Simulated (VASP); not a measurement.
# Cr (P6_3/mmc) in VASP: single point with PBE+D3(BJ)

Aim: the single point of Cr with PBE+D3(BJ).

Everything below comes from runs of VASP 6.6.1. Logs are shortened: lines on timing, memory, paths and dates and some standing lists are left out, and cuts for length are marked.

## 1. The cell of the first run

The structure is hexagonal, space group P6_3/mmc (No. 194). The conventional cell has a = 2.678 Å, b = 2.678 Å, c = 7.467 Å, α = 90.00°, β = 90.00°, γ = 120.00°. Cr (site symmetry -3m) has 12 Cr at 2.42 to 2.68 Å within 3.2 Å. Cr (site symmetry -6m2) has 12 Cr at 2.42 to 2.68 Å within 3.2 Å.

This isn't the form of Cr at room conditions, which is bcc.

## 2. Single point, PBE+D3(BJ)

File INCAR:

```
  PREC = Accurate
  ENCUT = 700
  EDIFF = 1E-6
  ISMEAR = 0
  SIGMA = 0.1
  LREAL = False
  LASPH = True
  NELM = 120
  ALGO = Normal
  ISIF = 2
  LWAVE = False
  LCHARG = True
  GGA = PE
  IVDW = 12
  LELF = True
  LVHAR = True
  NBANDS = 36
  GGA_COMPAT = False
```

File KPOINTS:

```
regular mesh
0
Gamma
  18 18 6
```

File POSCAR:

```
Cr
1.0
    2.6776297567      0.0000000000      0.0000000000
   -1.3388148783      2.3188953912      0.0000000000
    0.0000000000      0.0000000000      7.4669492125
Cr
4
Direct
    0.0000000000      0.0000000000      0.0000000000
    0.3333333333      0.6666666667      0.2500000000
    0.0000000000      0.0000000000      0.5000000000
    0.6666666667      0.3333333333      0.7500000000
```

Potentials or basis: VASP PAW PBE potentials, release 64 (Cr_sv).

Command:

```sh
> cat potpaw_PBE.64/Cr_sv/POTCAR > POTCAR
> mpirun -np 1 vasp_std > vasp.out
```

OUTCAR:

```text
PREC = Accurate
   ENCUT = 700
   EDIFF = 1E-6
   ISMEAR = 0
   LREAL = False
   LASPH = True
   NELM = 120
   ISIF = 2
   GGA = PE
   IVDW = 12
 IVDW          = 12

 ion  position               nearest neighbor table
   1  0.000  0.000  0.000-   2 2.42   4 2.42   2 2.42   4 2.42   4 2.42   2 2.42
   2  0.333  0.667  0.250-   1 2.42   3 2.42   1 2.42   3 2.42   1 2.42   3 2.42
   3  0.000  0.000  0.500-   2 2.42   4 2.42   2 2.42   4 2.42   4 2.42   2 2.42
   4  0.667  0.333  0.750-   1 2.42   3 2.42   1 2.42   3 2.42   1 2.42   3 2.42

  LATTYP: Found a hexagonal cell.
 ALAT       =     2.6776297567
 C/A-ratio  =     2.7886414071

  Lattice vectors:

 A1 = (   2.6776297567,   0.0000000000,   0.0000000000)
 A2 = (  -1.3388148783,   2.3188953912,   0.0000000000)
 A3 = (   0.0000000000,   0.0000000000,   7.4669492125)

Analysis of symmetry for initial positions (statically):
=====================================================================
 Subroutine PRICEL returns:
 Original cell was already a primitive cell.

 Routine SETGRP: Setting up the symmetry group for a
 hexagonal supercell.

 Subroutine GETGRP returns: Found 24 space group operations
 (whereof 12 operations were pure point group operations)
 out of a pool of 24 trial point group operations.

The static configuration has the point symmetry D_3d.
 The point group associated with its full space group is D_6h.

Analysis of symmetry for dynamics (positions and initial velocities):
=====================================================================
 Subroutine PRICEL returns:
 Original cell was already a primitive cell.

 Routine SETGRP: Setting up the symmetry group for a
 hexagonal supercell.

 Subroutine GETGRP returns: Found 24 space group operations
 (whereof 12 operations were pure point group operations)
 out of a pool of 24 trial point group operations.

The dynamic configuration has the point symmetry D_3d.
 The point group associated with its full space group is D_6h.

 Subroutine INISYM returns: Found 24 space group operations
 (whereof 12 operations are pure point group operations),
 and found     1 'primitive' translations

----------------------------------------------------------------------------------------

                                     Primitive cell

  volume of cell :      46.3634

  direct lattice vectors                    reciprocal lattice vectors
     2.677629757  0.000000000  0.000000000     0.373464628  0.215619903  0.000000000
    -1.338814878  2.318895391  0.000000000     0.000000000  0.431239807  0.000000000
     0.000000000  0.000000000  7.466949213     0.000000000  0.000000000  0.133923504

  length of vectors
     2.677629757  2.677629757  7.466949213     0.431239807  0.431239807  0.133923504

  position of ions in fractional coordinates (direct lattice)
     0.000000000  0.000000000  0.000000000
     0.333333333  0.666666667  0.250000000
     0.000000000  0.000000000  0.500000000
     0.666666667  0.333333333  0.750000000

  ion indices of the primitive-cell ions
   primitive index   ion index
                 1           1
                 2           2
                 3           3
                 4           4

----------------------------------------------------------------------------------------

 KPOINTS: regular mesh

Automatic generation of k-mesh.
 Grid dimensions read from file:
 generate k-points for:   18   18    6

 Generating k-lattice:

  Cartesian coordinates                     Fractional coordinates (reciprocal lattice)
     0.020748035  0.011978884  0.000000000     0.055555556  0.000000000  0.000000000
     0.000000000  0.023957767  0.000000000     0.000000000  0.055555556  0.000000000
     0.000000000  0.000000000  0.022320584     0.000000000  0.000000000  0.166666667

  Length of vectors
     0.023957767  0.023957767  0.022320584

  Shift w.r.t. Gamma in fractional coordinates (k-lattice)
     0.000000000  0.000000000  0.000000000

 Subroutine IBZKPT returns following result:
 ===========================================

 Found    148 irreducible k-points:

 Following reciprocal coordinates:
            Coordinates               Weight
  0.000000  0.000000  0.000000      1.000000
  0.055556  0.000000  0.000000      6.000000
  0.111111  0.000000  0.000000      6.000000
  0.166667  0.000000  0.000000      6.000000
  0.222222  0.000000  0.000000      6.000000
  0.277778  0.000000  0.000000      6.000000
[... 16 lines left out ...]
  0.333333  0.111111  0.000000     12.000000
  0.388889  0.111111  0.000000     12.000000
 [... further k-points ...]
   k-points           NKPTS =    148   k-points in BZ     NKDIM =    148   number of bands    NBANDS=     36
   number of dos      NEDOS =    301   number of ions     NIONS =      4
   total plane-waves  NPLWV =  36864
   dimension x,y,z NGX =    24 NGY =   24 NGZ =   64
   dimension x,y,z NGXF=    48 NGYF=   48 NGZF=  128
   ions per type =               4
   NGX,Y,Z   is equivalent  to a cutoff of  14.90, 14.90, 14.25 a.u.
   NGXF,Y,Z  is equivalent  to a cutoff of  29.80, 29.80, 28.50 a.u.
 SYSTEM =  unknown system
   PREC   = accura    normal or accurate (medium, high low for compatibility)
   ISTART =      0    job   : 0-new  1-cont  2-samecut
   ICHARG =      2    charge: 1-file 2-atom 10-const
   ISPIN  =      1    spin polarized calculation?
   LNONCOLLINEAR =      F non collinear calculations
   LSORBIT =      F    spin-orbit coupling
   LASPH  =      T    aspherical Exc in radial PAW
   ENCUT  =  700.0 eV  51.45 Ry    7.17 a.u.   5.78  5.78 16.11*2*pi/ulx,y,z
   NELM   =    120;   NELMIN=  2; NELMDL= -5     # of ELM steps
   EDIFF  = 0.1E-05   stopping-criterion for ELM
   LREAL  =      F    real-space projection
   EDIFFG = 0.1E-04   stopping-criterion for IOM
   NSW    =      0    number of steps for IOM
   IBRION =     -1    ionic relax: 0-MD 1-quasi-New 2-CG
   NFREE  =      0    steps in history (QN), initial steepest desc. (CG)
   ISIF   =      2    stress and relaxation
   ISYM   =      2    0-nonsym 1-usesym 2-fastsym
   POTIM  = 0.5000    time-step for ionic-motion
   TEBEG  =    0.0;   TEEND  =   0.0 temperature during run
   PSTRESS=    0.0 pullay stress
   NELECT =      56.0000    total number of electrons
   NUPDOWN=      -1.0000    fix difference up-down
   EMIN   =  10.00;   EMAX   =-10.00  energy-range for DOS
   EFERMI =   0.00;   METHOD = LEGACY
   ISMEAR =     0;   SIGMA  =   0.10  broadening in eV -4-tet -1-fermi 0-gaus
   EFERMI_NEDOS =   21; number of points for ismear=-14 and -15
   IALGO  =     38    algorithm
   IMIX   =      4    mixing-type and parameters
     AMIX     =   0.40;   BMIX     =  1.00
     AMIX_MAG =   1.60;   BMIX_MAG =  1.00
  volume/ion in A,a.u.               =      11.59        78.22
  Fermi-wavevector in a.u.,A,eV,Ry     =   1.743462  3.294666 41.357093  3.039661
  Thomas-Fermi vector in A             =   2.815530
   LORBIT       =      0    0 simple, 1 ext, 2 COOP (PROOUT), +10 PAW based schemes
   GGA     = PE    functional components
   LHFCALC =     F    Hartree Fock is set to
   AEXX    =    0.0000 exact exchange contribution
   IVDW    =    12    specifies the selected vdW correction
   LEPSILON=     F    determine dielectric tensor
   LRPA    =     F    only Hartree local field effects (RPA)
 non-spin polarized calculation
 Gauss-broadening in eV      SIGMA  =   0.10
  energy-cutoff  :      700.00
  volume of cell :       46.36
 maximum number of plane-waves:      1967
 NGX is ok and might be reduce to    24
   NGX = 11   NGY = 11   NGZ = 33

 number of electron      56.0000051 magnetization

 Free energy of the ion-electron system (eV)
  ---------------------------------------------------
  ext. energy  EPLUGINS =         0.00000000
  ---------------------------------------------------
  free energy    TOTEN  =       -36.82643515 eV

  energy without entropy =      -36.80176809  energy(sigma->0) =      -36.81410162

 E-fermi :  13.8673     XC(G=0): -13.6753

 val. band max:       13.8667803818   @ k =   0.1111   0.0556   0.1667
 cond. band min:      13.8703481174   @ k =   0.1111   0.0556   0.0000
 fundamental gap:      0.0035677356
 Fermi energy:        13.8673243902

 k-point     1 :       0.0000    0.0000    0.0000
  band No.  band energies     occupation
      1     -57.7884      2.00000
      2     -57.6507      2.00000
      3     -57.6001      2.00000
      4     -57.4589      2.00000
      5     -29.5324      2.00000
      6     -28.9559      2.00000
[... 28 lines left out ...]
     35      14.8227      0.00000
     36      15.8842      0.00000

 k-point     2 :       0.0556    0.0000    0.0000
  band No.  band energies     occupation
      1     -57.7842      2.00000
      2     -57.6485      2.00000
      3     -57.5980      2.00000
      4     -57.4590      2.00000
      5     -29.5227      2.00000
      6     -28.9835      2.00000
[... 28 lines left out ...]
     35      15.0591      0.00000
     36      15.8191      0.00000

 k-point     3 :       0.1111    0.0000    0.0000
  band No.  band energies     occupation
      1     -57.7718      2.00000
      2     -57.6424      2.00000
      3     -57.5919      2.00000
      4     -57.4594      2.00000
      5     -29.4944      2.00000
      6     -29.0465      2.00000
[... 28 lines left out ...]
     35      15.1316      0.00000
     36      15.5144      0.00000
[... 742 lines left out ...]
 k-point    23 :       0.3333    0.1111    0.0000
  band No.  band energies     occupation
      1     -57.6342      2.00000
      2     -57.5855      2.00000
      3     -57.5351      2.00000
      4     -57.4863      2.00000
      5     -29.4374      2.00000
      6     -29.4043      2.00000
[... 28 lines left out ...]
     35      16.2001      0.00000
     36      16.4017      0.00000

 k-point    24 :       0.3889    0.1111    0.0000
  band No.  band energies     occupation
      1     -57.6140      2.00000
      2     -57.5796      2.00000
      3     -57.5294      2.00000
      4     -57.4951      2.00000
      5     -29.4700      2.00000
      6     -29.4415      2.00000
[... 28 lines left out ...]
     35      16.3991      0.00000
     36      16.4259      0.00000

 [... further k-points ...]

------------------------ aborting loop because EDIFF is reached ----------------------------------------

 Edisp (eV)   -1.97386

 E8    (eV) :    -0.8778

  FORCE on cell =-STRESS in cart. coord.  units (eV):
  Direction    XX          YY          ZZ          XY          YZ          ZX
  --------------------------------------------------------------------------------------
  -------------------------------------------------------------------------------------
  Total      -0.27629    -0.27629    -0.29534    -0.00000     0.00000     0.00000
  in kB      -9.54774    -9.54774   -10.20590    -0.00000     0.00000     0.00000
  external pressure =       -9.77 kB  Pullay stress =        0.00 kB

 VOLUME and BASIS-vectors are now :
 -----------------------------------------------------------------------------
  energy-cutoff  :      700.00
  volume of cell :       46.36
      direct lattice vectors                 reciprocal lattice vectors
     2.677629757  0.000000000  0.000000000     0.373464628  0.215619903  0.000000000
    -1.338814878  2.318895391  0.000000000     0.000000000  0.431239807  0.000000000
     0.000000000  0.000000000  7.466949213     0.000000000  0.000000000  0.133923504

 POSITION                                       TOTAL-FORCE (eV/Angst)
 -----------------------------------------------------------------------------------
      0.00000      0.00000      0.00000        -0.000000      0.000000      0.000000
     -0.00000      1.54593      1.86674         0.000000     -0.000000     -0.000000
      0.00000      0.00000      3.73347        -0.000000      0.000000      0.000000
      1.33881      0.77297      5.60021        -0.000000      0.000000      0.000000
 -----------------------------------------------------------------------------------
    total drift:                               -0.000000      0.000000     -0.000000

  FREE ENERGIE OF THE ION-ELECTRON SYSTEM (eV)
  ---------------------------------------------------
  free  energy   TOTEN  =       -38.8002908236 eV

  energy  without entropy=      -38.7756237674  energy(sigma->0) =      -38.78795730
```

It took 5.7 min on 1 thread of AMD EPYC 9R45 (Zen 5), shared host; peak memory 0.36 GiB.

What came out:

- Free energy: -38.8003 eV
- Pressure: -1.0 GPa
- Band gap on the k mesh: zero (bands 28 and 29 overlap by 1.03 eV)
- Dispersion energy per atom: -0.493 eV

Caveat: the run has no spin polarisation.
